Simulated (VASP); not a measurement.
MgI2:

```
Mg I
1.0
     0.00000    3.82933    3.82933
     3.82933    0.00000    3.82933
     3.82933    3.82933    0.00000
Mg I
1 2
Direct
  0.00000 0.00000 0.00000
  0.25000 0.25000 0.25000
  0.75000 0.75000 0.75000
```

This cell differs from its parent crystal: strain +2.0%.

Base run:

```yaml
Program: VASP 6.6.1
Functional: PBE
Potentials_or_basis: VASP PAW PBE potentials, release 64 (Mg, I)
Cutoff: 520 eV
k_mesh: 6 × 6 × 6
Occupations: fermi-dirac, width 0.02 eV
Spin: no spin polarisation
```

Its results: band gap on the k mesh 0.48 eV (least direct gap 1.17 eV); pressure -1.3 GPa.

Question: The run is repeated on the same cell with these changes: functional from PBE to r2SCAN; occupations from fermi-dirac, width 0.02 eV to gaussian, width 0.01 eV. What comes out?

Answer: Band gap on the k mesh 1.17 eV (least direct gap 1.63 eV); pressure -1.7 GPa.

Caveats: the structure was generated, so it needn't be the stable form of MgI2; spin-orbit coupling is left out, which moves the levels of the heavy elements; semilocal functionals underestimate gaps, and a narrow one can read as zero (at least some runs); the PAW data sets were made with another functional, which shifts forces and pressure a little (at least some runs).

A k mesh can miss the band edges.

Wall time of the runs with 3 atoms in the input: PBE single point, 24 s; r2SCAN single point, 1.7 min. They ran on one MPI rank of AMD EPYC 7R13 (Zen 3). Launch command: `mpirun -np 1 vasp_std > vasp.out`. The times give a sense of scale, and aren't a controlled comparison. The hosts were shared with other jobs, which can slow a run.
